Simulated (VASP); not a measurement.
# SrCl2 (Fm-3m) in VASP: a series of runs, part 2 of 3

VASP 6.6.1.

**4. Single point, PBE**

File INCAR:

```
ALGO = Normal
EDIFF = 1E-6
ENCUT = 500
GGA = PE
GGA_COMPAT = False
ISIF = 2
ISMEAR = 0
LASPH = True
LCHARG = True
LELF = True
LREAL = False
LVHAR = True
LWAVE = False
NBANDS = 19
NELM = 120
PREC = Accurate
SIGMA = 0.01
```

File KPOINTS:

```
k-points
0
Gamma
  4 4 4
```

File POSCAR:

```
SrCl2
1.0
    0.0000000000      3.4976509413      3.4976509413
    3.4976509413      0.0000000000      3.4976509413
    3.4976509413      3.4976509413      0.0000000000
Sr Cl
1 2
Direct
    0.0000000000      0.0000000000      0.0000000000
    0.2500000000      0.2500000000      0.2500000000
    0.7500000000      0.7500000000      0.7500000000
```

Command:

```bash
cat potpaw_PBE.64/Sr_sv/POTCAR potpaw_PBE.64/Cl/POTCAR > POTCAR
mpirun -np 1 vasp_std > vasp.out
```

It took 39 s on 1 thread of Intel Xeon 8259CL, shared host; peak memory 0.2 GiB.

The run converged. Its results:

```
Free energy            : -12.7861 eV
Pressure               : 0.8 GPa
Band gap on the k mesh : 5.31 eV, indirect (least direct gap 5.51 eV)
```

Levels at points of the mesh, in eV from the valence-band top:
```csv
k point,band 10,band 11,band 12,band 13,band 14,band 15
"(0.00, 0.00, 0.00)",-0.33,-0.33,-0.33,5.31,6.10,6.10
"(0.50, 0.00, 0.00)",-1.30,-1.04,-1.04,6.70,6.70,7.48
"(0.50, 0.50, 0.00)",-0.40,-0.40,0.00,5.51,7.02,7.58
```

**5. Single point, LDA**

File INCAR:

```
ALGO = Normal
EDIFF = 1E-6
ENCUT = 500
GGA = CA
GGA_COMPAT = False
ISIF = 2
ISMEAR = 0
LASPH = True
LCHARG = False
LREAL = False
LWAVE = False
NBANDS = 19
NELM = 120
PREC = Accurate
SIGMA = 0.01
```

KPOINTS is that of step 4.

POSCAR is that of step 4.

Potentials or basis: VASP PAW LDA potentials, release 64 (Sr_sv, Cl).

Command:

```bash
cat potpaw_LDA.64/Sr_sv/POTCAR potpaw_LDA.64/Cl/POTCAR > POTCAR
mpirun -np 1 vasp_std > vasp.out
```

OUTCAR:

```text
EDIFF = 1E-6
   ENCUT = 500
   GGA = CA
   ISIF = 2
   ISMEAR = 0
   LASPH = True
   LREAL = False
   NELM = 120
   PREC = Accurate

 ion  position               nearest neighbor table
   1  0.000  0.000  0.000-   3 3.03   3 3.03   3 3.03   2 3.03   3 3.03   2 3.03   2 3.03   2 3.03

   2  0.250  0.250  0.250-   1 3.03   1 3.03   1 3.03   1 3.03
   3  0.750  0.750  0.750-   1 3.03   1 3.03   1 3.03   1 3.03

  LATTYP: Found a face centered cubic cell.
 ALAT       =     6.9953018826

  Lattice vectors:

 A1 = (   0.0000000000,   3.4976509413,   3.4976509413)
 A2 = (   3.4976509413,   0.0000000000,   3.4976509413)
 A3 = (   3.4976509413,   3.4976509413,   0.0000000000)

Analysis of symmetry for initial positions (statically):
=====================================================================
 Subroutine PRICEL returns:
 Original cell was already a primitive cell.

 Routine SETGRP: Setting up the symmetry group for a
 face centered cubic supercell.

 Subroutine GETGRP returns: Found 48 space group operations
 (whereof 48 operations were pure point group operations)
 out of a pool of 48 trial point group operations.

The static configuration has the point symmetry O_h .

Analysis of symmetry for dynamics (positions and initial velocities):
=====================================================================
 Subroutine PRICEL returns:
 Original cell was already a primitive cell.

 Routine SETGRP: Setting up the symmetry group for a
 face centered cubic supercell.

 Subroutine GETGRP returns: Found 48 space group operations
 (whereof 48 operations were pure point group operations)
 out of a pool of 48 trial point group operations.

The dynamic configuration has the point symmetry O_h .

 Subroutine INISYM returns: Found 48 space group operations
 (whereof 48 operations are pure point group operations),
 and found     1 'primitive' translations

----------------------------------------------------------------------------------------

                                     Primitive cell

  volume of cell :      85.5775

  direct lattice vectors                    reciprocal lattice vectors
     0.000000000  3.497650941  3.497650941    -0.142953087  0.142953087  0.142953087
     3.497650941  0.000000000  3.497650941     0.142953087 -0.142953087  0.142953087
     3.497650941  3.497650941  0.000000000     0.142953087  0.142953087 -0.142953087

  length of vectors
     4.946425398  4.946425398  4.946425398     0.247602010  0.247602010  0.247602010

  position of ions in fractional coordinates (direct lattice)
     0.000000000  0.000000000  0.000000000
     0.250000000  0.250000000  0.250000000
     0.750000000  0.750000000  0.750000000

  ion indices of the primitive-cell ions
   primitive index   ion index
                 1           1
                 2           2
                 3           3

----------------------------------------------------------------------------------------

 KPOINTS: k-points

Automatic generation of k-mesh.
 Grid dimensions read from file:
 generate k-points for:    4    4    4

 Generating k-lattice:

  Cartesian coordinates                     Fractional coordinates (reciprocal lattice)
    -0.035738272  0.035738272  0.035738272     0.250000000  0.000000000  0.000000000
     0.035738272 -0.035738272  0.035738272     0.000000000  0.250000000  0.000000000
     0.035738272  0.035738272 -0.035738272     0.000000000  0.000000000  0.250000000

  Length of vectors
     0.061900503  0.061900503  0.061900503

  Shift w.r.t. Gamma in fractional coordinates (k-lattice)
     0.000000000  0.000000000  0.000000000

 Subroutine IBZKPT returns following result:
 ===========================================

 Found      8 irreducible k-points:

 Following reciprocal coordinates:
            Coordinates               Weight
  0.000000  0.000000  0.000000      1.000000
  0.250000  0.000000  0.000000      8.000000
  0.500000  0.000000  0.000000      4.000000
  0.250000  0.250000  0.000000      6.000000
  0.500000  0.250000  0.000000     24.000000
 -0.250000  0.250000  0.000000     12.000000
  0.500000  0.500000  0.000000      3.000000
 -0.250000  0.500000  0.250000      6.000000
   k-points           NKPTS =      8   k-points in BZ     NKDIM =      8   number of bands    NBANDS=     19
   number of dos      NEDOS =    301   number of ions     NIONS =      3
   total plane-waves  NPLWV =  46656
   dimension x,y,z NGX =    36 NGY =   36 NGZ =   36
   dimension x,y,z NGXF=    72 NGYF=   72 NGZF=   72
   ions per type =               1   2
   NGX,Y,Z   is equivalent  to a cutoff of  12.10, 12.10, 12.10 a.u.
   NGXF,Y,Z  is equivalent  to a cutoff of  24.20, 24.20, 24.20 a.u.
 SYSTEM =  unknown system
   PREC   = accura    normal or accurate (medium, high low for compatibility)
   ISTART =      0    job   : 0-new  1-cont  2-samecut
   ICHARG =      2    charge: 1-file 2-atom 10-const
   ISPIN  =      1    spin polarized calculation?
   LNONCOLLINEAR =      F non collinear calculations
   LSORBIT =      F    spin-orbit coupling
   LASPH  =      T    aspherical Exc in radial PAW
   ENCUT  =  500.0 eV  36.75 Ry    6.06 a.u.   9.02  9.02  9.02*2*pi/ulx,y,z
   NELM   =    120;   NELMIN=  2; NELMDL= -5     # of ELM steps
   EDIFF  = 0.1E-05   stopping-criterion for ELM
   LREAL  =      F    real-space projection
   EDIFFG = 0.1E-04   stopping-criterion for IOM
   NSW    =      0    number of steps for IOM
   IBRION =     -1    ionic relax: 0-MD 1-quasi-New 2-CG
   NFREE  =      0    steps in history (QN), initial steepest desc. (CG)
   ISIF   =      2    stress and relaxation
   ISYM   =      2    0-nonsym 1-usesym 2-fastsym
   POTIM  = 0.5000    time-step for ionic-motion
   TEBEG  =    0.0;   TEEND  =   0.0 temperature during run
   PSTRESS=    0.0 pullay stress
   NELECT =      24.0000    total number of electrons
   NUPDOWN=      -1.0000    fix difference up-down
   EMIN   =  10.00;   EMAX   =-10.00  energy-range for DOS
   EFERMI =   0.00;   METHOD = LEGACY
   ISMEAR =     0;   SIGMA  =   0.01  broadening in eV -4-tet -1-fermi 0-gaus
   EFERMI_NEDOS =   21; number of points for ismear=-14 and -15
   IALGO  =     38    algorithm
   IMIX   =      4    mixing-type and parameters
     AMIX     =   0.40;   BMIX     =  1.00
     AMIX_MAG =   1.60;   BMIX_MAG =  1.00
  volume/ion in A,a.u.               =      28.53       192.50
  Fermi-wavevector in a.u.,A,eV,Ry     =   1.071582  2.024997 15.623409  1.148288
  Thomas-Fermi vector in A             =   2.207327
   LORBIT       =      0    0 simple, 1 ext, 2 COOP (PROOUT), +10 PAW based schemes
   GGA     = CA    functional components
   LHFCALC =     F    Hartree Fock is set to
   AEXX    =    0.0000 exact exchange contribution
   IVDW    =     0    specifies the selected vdW correction
   LEPSILON=     F    determine dielectric tensor
   LRPA    =     F    only Hartree local field effects (RPA)
 non-spin polarized calculation
 Gauss-broadening in eV      SIGMA  =   0.01
  energy-cutoff  :      500.00
  volume of cell :       85.58
 maximum number of plane-waves:      2200
   NGX = 17   NGY = 17   NGZ = 17

 number of electron      24.0000005 magnetization

 Free energy of the ion-electron system (eV)
  ---------------------------------------------------
  ext. energy  EPLUGINS =         0.00000000
  ---------------------------------------------------
  free energy    TOTEN  =       -14.01331891 eV

  energy without entropy =      -14.01331891  energy(sigma->0) =      -14.01331891

 E-fermi :  -0.0274     XC(G=0):  -8.7659

 val. band max:       -0.0914925881   @ k =   0.5000   0.5000   0.0000
 cond. band min:       4.7644040892   @ k =   0.0000   0.0000   0.0000
 fundamental gap:      4.8558966773
 Fermi energy:        -0.0274113536

 k-point     1 :       0.0000    0.0000    0.0000
  band No.  band energies     occupation
      1     -32.8118      2.00000
      2     -14.9090      2.00000
      3     -14.9090      2.00000
      4     -14.9090      2.00000
      5     -13.3030      2.00000
      6     -12.4365      2.00000
[... 11 lines left out ...]
     18       8.5970      0.00000
     19       9.0499      0.00000
[... 133 lines left out ...]
 k-point     8 :      -0.2500    0.5000    0.2500
  band No.  band energies     occupation
      1     -32.8075      2.00000
      2     -15.1075      2.00000
      3     -15.1075      2.00000
      4     -14.9436      2.00000
      5     -12.6306      2.00000
      6     -12.6306      2.00000
[... 11 lines left out ...]
     18       9.0197      0.00000
     19      10.2029      0.00000

------------------------ aborting loop because EDIFF is reached ----------------------------------------

  FORCE on cell =-STRESS in cart. coord.  units (eV):
  Direction    XX          YY          ZZ          XY          YZ          ZX
  --------------------------------------------------------------------------------------
  -------------------------------------------------------------------------------------
  Total       -1.5981900     -1.5981900     -1.5981900      0.0000000      0.0000000      0.0000000
  in kB      -29.9212414    -29.9212414    -29.9212414      0.0000000      0.0000000      0.0000000
  external PRESSURE =     -29.9212414 kB  Pullay stress =       0.0000000 kB

 VOLUME and BASIS-vectors are now :
 -----------------------------------------------------------------------------
  energy-cutoff  :      500.00
  volume of cell :       85.58
      direct lattice vectors                 reciprocal lattice vectors
     0.000000000  3.497650941  3.497650941    -0.142953087  0.142953087  0.142953087
     3.497650941  0.000000000  3.497650941     0.142953087 -0.142953087  0.142953087
     3.497650941  3.497650941  0.000000000     0.142953087  0.142953087 -0.142953087

 POSITION                                       TOTAL-FORCE (eV/Angst)
 -----------------------------------------------------------------------------------
      0.00000      0.00000      0.00000        -0.000000     -0.000000     -0.000000
      1.74883      1.74883      1.74883         0.000000      0.000000      0.000000
      5.24648      5.24648      5.24648         0.000000     -0.000000     -0.000000
 -----------------------------------------------------------------------------------
    total drift:                                0.000000      0.000000      0.000000

  FREE ENERGIE OF THE ION-ELECTRON SYSTEM (eV)
  ---------------------------------------------------
  free  energy   TOTEN  =       -14.0133189057 eV

  energy  without entropy=      -14.0133189057  energy(sigma->0) =      -14.01331891
```

Run time: 20 s. Hardware: 1 thread of Intel Xeon 8259CL, shared host; peak memory 0.17 GiB.

Results:

```
Free energy            : -14.0133 eV
Pressure               : -3.0 GPa
Band gap on the k mesh : 4.86 eV, indirect (least direct gap 5.15 eV)
```

Levels at points of the mesh, in eV from the valence-band top:
```tsv
k point	band 9	band 10	band 11	band 12	band 13	band 14	band 15	band 16
(0.00, 0.00, 0.00)	-2.17	-0.34	-0.34	-0.34	4.86	5.82	5.82	8.69
(0.50, 0.00, 0.00)	-1.55	-1.36	-1.07	-1.07	6.43	6.43	7.27	7.43
(0.50, 0.50, 0.00)	-1.91	-0.41	-0.41	0.00	5.15	6.79	7.33	7.82
```

(Part 2 of 3 ends here.)
